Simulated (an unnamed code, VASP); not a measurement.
**CdSe: VASP and the unnamed code over several settings**

```
CELL_PARAMETERS angstrom
0.00000 2.87396 2.87396
2.87396 0.00000 2.87396
2.87396 2.87396 0.00000
ATOMIC_POSITIONS crystal
Cd 0.00000 0.00000 0.00000
Se 0.50000 0.50000 0.50000
```

Single points on this cell with VASP 6.6.1 and the unnamed code. Each row is one pair of runs. Alike in all rows: spin: off; k mesh: 4 × 4 × 4; smearing: fermi-dirac, width 0.05 eV; VASP's potentials, cutoff: VASP PAW PBE potentials, release 64 (Cd, Se), 520 eV.

```csv
level,"unnamed code's potentials, cutoff","gap on the k mesh at the Fermi level (eV), VASP","gap on the k mesh at the Fermi level (eV), the unnamed code","least direct gap on the mesh (eV), VASP","least direct gap on the mesh (eV), the unnamed code","pressure (GPa), VASP","pressure (GPa), the unnamed code"
r2SCAN50,"unnamed-code PAW, 500 eV",?,2.85,?,4.13,?,-3.4
HF,"unnamed-code PAW, 420 eV",6.65,6.51,8.16,8.08,3.4,4.1
PBE0,"unnamed-code PAW, 420 eV",1.10,1.05,2.29,2.26,-1.7,-1.8
```

Question: Fill in what VASP gave in row 1.

Answer: gap on the k mesh at the Fermi level (eV): 2.95; least direct gap on the mesh (eV): 4.19; pressure (GPa): -3.6.

VASP's potentials hold 18 valence electrons a cell and the unnamed code's 36, so a difference there can come from the potentials and not from the codes.

The k mesh is coarse, so the values compare programs but aren't converged.

Wall times: PBE0 single point in the unnamed code, 8.6 s on 2 threads. Between them, the runs used 1 to 2 threads of various AMD EPYC and Intel Xeon processors, plus one NVIDIA H100 GPU for 2 of the runs. Each time covers all that its run computed. The hosts were shared, and the unnamed code was a development build.
